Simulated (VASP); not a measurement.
# Ge in VASP: single point with PBEsol

Aim: the single point of Ge with PBEsol.

All numbers are computed with VASP 6.6.1; they aren't measurements. Logs are shortened: lines on timing, memory, paths and dates and some standing lists are left out, and cuts for length are marked.

## Step 1: The cell of the first run

The cell holds a slab with vacuum, 2 atoms: a = 4.013 Å, b = 5.676 Å, c = 16.000 Å, α = 90.00°, β = 90.00°, γ = 90.00°.

## Step 2: Single point, PBEsol

File INCAR:

```
ALGO = Normal
DIPOL = 0.5 0.5 0.500
EDIFF = 1E-6
EFIELD = -0.1
ENCUT = 410
GGA = PS
GGA_COMPAT = F
IDIPOL = 3
ISIF = 2
ISMEAR = -1
LASPH = T
LCHARG = F
LDIPOL = T
LREAL = F
LWAVE = F
NBANDS = 21
NELM = 120
NELMDL = -8
PREC = Accurate
SIGMA = 0.02
```

File KPOINTS:

```
k-points
0
Gamma
  7 5 1
```

File POSCAR:

```
Ge
1.0
    4.0132784969      0.0000000000      0.0000000000
    0.0000000000      5.6756328799      0.0000000000
    0.0000000000      0.0000000000     16.0000000000
Ge
2
Direct
    0.7500000000      0.1250000000      0.5000000000
    0.2500000000      0.8750000000      0.5000000000
```

Potentials or basis: VASP PAW PBE potentials, release 64 (Ge_d).

Run with:

```console
$ cat potpaw_PBE.64/Ge_d/POTCAR > POTCAR
$ mpirun -np 1 vasp_std > vasp.out
```

OUTCAR:

```text
EDIFF = 1E-6
   ENCUT = 410
   GGA = PS
   ISIF = 2
   ISMEAR = -1
   LASPH = T
   LREAL = F
   NELM = 120
   NELMDL = -8
   PREC = Accurate

 ion  position               nearest neighbor table
   1  0.750  0.125  0.500-   2 2.46   2 2.46
   2  0.250  0.875  0.500-   1 2.46   1 2.46

  LATTYP: Found a simple orthorhombic cell.
 ALAT       =     4.0132784969
 B/A-ratio  =     1.4142135624
 C/A-ratio  =     3.9867654369

  Lattice vectors:

 A1 = (   4.0132784969,   0.0000000000,   0.0000000000)
 A2 = (   0.0000000000,   5.6756328799,   0.0000000000)
 A3 = (   0.0000000000,   0.0000000000,  16.0000000000)

Analysis of symmetry for initial positions (statically):
=====================================================================
 Subroutine PRICEL returns:
 Original cell was already a primitive cell.

 Routine SETGRP: Setting up the symmetry group for a
 simple orthorhombic supercell.

 Subroutine GETGRP returns: Found  8 space group operations
 (whereof  4 operations were pure point group operations)
 out of a pool of  8 trial point group operations.

The static configuration has the point symmetry C_2h.
 The point group associated with its full space group is D_2h.

Analysis of symmetry for dynamics (positions and initial velocities):
=====================================================================
 An external electric field (EFIELD) may reduce the allowed symmetry operations
 Subroutine PRICEL returns:
 Original cell was already a primitive cell.

 Routine SETGRP: Setting up the symmetry group for a
 simple orthorhombic supercell.

 Subroutine GETGRP returns: Found  4 space group operations
 (whereof  2 operations were pure point group operations)
 out of a pool of  8 trial point group operations.

The dynamic configuration has the point symmetry C_2 .
 The point group associated with its full space group is C_2v.

 Subroutine INISYM returns: Found  4 space group operations
 (whereof  2 operations are pure point group operations),
 and found     1 'primitive' translations

----------------------------------------------------------------------------------------

                                     Primitive cell

  volume of cell :     364.4463

  direct lattice vectors                    reciprocal lattice vectors
     4.013278497  0.000000000  0.000000000     0.249172840  0.000000000  0.000000000
     0.000000000  5.675632880  0.000000000     0.000000000  0.176191805  0.000000000
     0.000000000  0.000000000 16.000000000     0.000000000  0.000000000  0.062500000

  length of vectors
     4.013278497  5.675632880 16.000000000     0.249172840  0.176191805  0.062500000

  position of ions in fractional coordinates (direct lattice)
     0.750000000  0.125000000  0.500000000
     0.250000000  0.875000000  0.500000000

  ion indices of the primitive-cell ions
   primitive index   ion index
                 1           1
                 2           2

----------------------------------------------------------------------------------------

 KPOINTS: k-points

Automatic generation of k-mesh.
 Grid dimensions read from file:
 generate k-points for:    7    5    1

 Generating k-lattice:

  Cartesian coordinates                     Fractional coordinates (reciprocal lattice)
     0.035596120  0.000000000  0.000000000     0.142857143  0.000000000  0.000000000
     0.000000000  0.035238361  0.000000000     0.000000000  0.200000000  0.000000000
     0.000000000  0.000000000  0.062500000     0.000000000  0.000000000  1.000000000

  Length of vectors
     0.035596120  0.035238361  0.062500000

  Shift w.r.t. Gamma in fractional coordinates (k-lattice)
     0.000000000  0.000000000  0.000000000

 Subroutine IBZKPT returns following result:
 ===========================================

 Found     12 irreducible k-points:

 Following reciprocal coordinates:
            Coordinates               Weight
  0.000000  0.000000  0.000000      1.000000
  0.142857  0.000000  0.000000      2.000000
  0.285714  0.000000  0.000000      2.000000
  0.428571  0.000000  0.000000      2.000000
  0.000000  0.200000  0.000000      2.000000
  0.142857  0.200000  0.000000      4.000000
  0.285714  0.200000  0.000000      4.000000
  0.428571  0.200000  0.000000      4.000000
  0.000000  0.400000  0.000000      2.000000
  0.142857  0.400000  0.000000      4.000000
  0.285714  0.400000  0.000000      4.000000
  0.428571  0.400000  0.000000      4.000000
   k-points           NKPTS =     12   k-points in BZ     NKDIM =     12   number of bands    NBANDS=     21
   number of dos      NEDOS =    301   number of ions     NIONS =      2
   total plane-waves  NPLWV = 120960
   dimension x,y,z NGX =    28 NGY =   40 NGZ =  108
   dimension x,y,z NGXF=    56 NGYF=   80 NGZF=  216
   ions per type =               2
   NGX,Y,Z   is equivalent  to a cutoff of  11.60, 11.72, 11.22 a.u.
   NGXF,Y,Z  is equivalent  to a cutoff of  23.20, 23.43, 22.44 a.u.
 SYSTEM =  unknown system
   PREC   = accura    normal or accurate (medium, high low for compatibility)
   ISTART =      0    job   : 0-new  1-cont  2-samecut
   ICHARG =      2    charge: 1-file 2-atom 10-const
   ISPIN  =      1    spin polarized calculation?
   LNONCOLLINEAR =      F non collinear calculations
   LSORBIT =      F    spin-orbit coupling
   LASPH  =      T    aspherical Exc in radial PAW
   ENCUT  =  410.0 eV  30.13 Ry    5.49 a.u.   6.63  9.37 26.42*2*pi/ulx,y,z
   NELM   =    120;   NELMIN=  2; NELMDL= -8     # of ELM steps
   EDIFF  = 0.1E-05   stopping-criterion for ELM
   LREAL  =      F    real-space projection
   EDIFFG = 0.1E-04   stopping-criterion for IOM
   NSW    =      0    number of steps for IOM
   IBRION =     -1    ionic relax: 0-MD 1-quasi-New 2-CG
   NFREE  =      0    steps in history (QN), initial steepest desc. (CG)
   ISIF   =      2    stress and relaxation
   ISYM   =      2    0-nonsym 1-usesym 2-fastsym
   POTIM  = 0.5000    time-step for ionic-motion
   TEBEG  =    0.0;   TEEND  =   0.0 temperature during run
   PSTRESS=    0.0 pullay stress
   NELECT =      28.0000    total number of electrons
   NUPDOWN=      -1.0000    fix difference up-down
   EMIN   =  10.00;   EMAX   =-10.00  energy-range for DOS
   EFERMI =   0.00;   METHOD = LEGACY
   ISMEAR =    -1;   SIGMA  =   0.02  broadening in eV -4-tet -1-fermi 0-gaus
   EFERMI_NEDOS =   21; number of points for ismear=-14 and -15
   IALGO  =     38    algorithm
   IMIX   =      4    mixing-type and parameters
     AMIX     =   0.40;   BMIX     =  1.00
     AMIX_MAG =   1.60;   BMIX_MAG =  1.00
  volume/ion in A,a.u.               =     182.22      1229.70
  Fermi-wavevector in a.u.,A,eV,Ry     =   0.695958  1.315170  6.590083  0.484357
  Thomas-Fermi vector in A             =   1.778875
   LORBIT       =      0    0 simple, 1 ext, 2 COOP (PROOUT), +10 PAW based schemes
   GGA     = PS    functional components
   LHFCALC =     F    Hartree Fock is set to
   AEXX    =    0.0000 exact exchange contribution
   IVDW    =     0    specifies the selected vdW correction
   LEPSILON=     F    determine dielectric tensor
   LRPA    =     F    only Hartree local field effects (RPA)
 non-spin polarized calculation
  energy-cutoff  :      410.00
  volume of cell :      364.45
 maximum number of plane-waves:      6905
 NGX is ok and might be reduce to    28

 number of electron      27.9999997 magnetization

 dipolmoment           0.000000      0.000000     -0.036561 electrons x Angstroem

 Free energy of the ion-electron system (eV)
  ---------------------------------------------------
  ext. energy  EPLUGINS =         0.00000000
  ---------------------------------------------------
  free energy    TOTEN  =        -7.16081335 eV

  energy without entropy =       -7.16081331  energy(sigma->0) =       -7.16081333

 E-fermi :  -3.5975     XC(G=0):  -2.2432

 val. band max:       -3.8891224317   @ k =   0.4286   0.0000   0.0000
 cond. band min:      -3.3018299542   @ k =   0.2857   0.0000   0.0000
 fundamental gap:      0.5872924775
 Fermi energy:        -3.5975497397

 k-point     1 :       0.0000    0.0000    0.0000
  band No.  band energies     occupation
      1     -27.9106      2.00000
      2     -27.8869      2.00000
      3     -27.8618      2.00000
      4     -27.8597      2.00000
      5     -27.8154      2.00000
      6     -27.8042      2.00000
[... 13 lines left out ...]
     20       1.6034      0.00000
     21       2.5518      0.00000

 k-point     2 :       0.1429    0.0000    0.0000
  band No.  band energies     occupation
      1     -27.9102      2.00000
      2     -27.8859      2.00000
      3     -27.8600      2.00000
      4     -27.8567      2.00000
      5     -27.8302      2.00000
      6     -27.7864      2.00000
[... 13 lines left out ...]
     20       1.4733      0.00000
     21       1.8500      0.00000

 k-point     3 :       0.2857    0.0000    0.0000
  band No.  band energies     occupation
      1     -27.9042      2.00000
      2     -27.8841      2.00000
      3     -27.8603      2.00000
      4     -27.8463      2.00000
      5     -27.8448      2.00000
      6     -27.7633      2.00000
[... 13 lines left out ...]
     20       2.1879      0.00000
     21       2.3860      0.00000
[... 169 lines left out ...]
 k-point    11 :       0.2857    0.4000    0.0000
  band No.  band energies     occupation
      1     -27.9041      2.00000
      2     -27.8841      2.00000
      3     -27.8603      2.00000
      4     -27.8463      2.00000
      5     -27.8449      2.00000
      6     -27.7633      2.00000
[... 13 lines left out ...]
     20       2.4778      0.00000
     21       2.7979      0.00000

 k-point    12 :       0.4286    0.4000    0.0000
  band No.  band energies     occupation
      1     -27.8925      2.00000
      2     -27.8848      2.00000
      3     -27.8591      2.00000
      4     -27.8544      2.00000
      5     -27.8307      2.00000
      6     -27.8011      2.00000
[... 13 lines left out ...]
     20       3.0755      0.00000
     21       3.2334      0.00000

------------------------ aborting loop because EDIFF is reached ----------------------------------------

 vacuum level on the upper side and lower side of the slab       (xc-potential included)         0.627        -0.714

  FORCE on cell =-STRESS in cart. coord.  units (eV):
  Direction    XX          YY          ZZ          XY          YZ          ZX
  --------------------------------------------------------------------------------------
  -------------------------------------------------------------------------------------
  Total       -2.4539954     -2.0180711     -0.1211462      0.0000000      0.0000000      0.0000000
  in kB      -10.7882439     -8.8718354     -0.5325824      0.0000000      0.0000000      0.0000000
  external PRESSURE =      -6.7308872 kB  Pullay stress =       0.0000000 kB

 VOLUME and BASIS-vectors are now :
 -----------------------------------------------------------------------------
  energy-cutoff  :      410.00
  volume of cell :      364.45
      direct lattice vectors                 reciprocal lattice vectors
     4.013278497  0.000000000  0.000000000     0.249172840  0.000000000  0.000000000
     0.000000000  5.675632880  0.000000000     0.000000000  0.176191805  0.000000000
     0.000000000  0.000000000 16.000000000     0.000000000  0.000000000  0.062500000

 POSITION                                       TOTAL-FORCE (eV/Angst)
 -----------------------------------------------------------------------------------
      3.00996      0.70945      8.00000         0.000000     -1.075152      0.000000
      1.00332      4.96618      8.00000         0.000000      1.075152      0.000000
 -----------------------------------------------------------------------------------
    total drift:                                0.000000      0.000000     -0.000005

  FREE ENERGIE OF THE ION-ELECTRON SYSTEM (eV)
  ---------------------------------------------------
  free  energy   TOTEN  =        -7.1608133490 eV

  energy  without entropy=       -7.1608133140  energy(sigma->0) =       -7.16081333

 vacuum level on the upper side and lower side of the slab         1.807         0.499
```

Run time: 1.7 min. Hardware: 1 thread of Intel Xeon 8481C, shared host; peak memory 0.35 GiB.

Results:

| Item | Value |
| --- | --- |
| Free energy | -7.1608 eV |
| Largest force | 1.075 eV/Å |
| Band gap on the k mesh | 0.59 eV (least direct gap 0.63 eV) |

Forces in eV/Å, atoms in the order of the input:
```
Ge   0.000 -1.075  0.000
Ge   0.000  1.075  0.000
```

Caveat: the PAW data sets were made with another functional, which shifts forces and pressure a little.
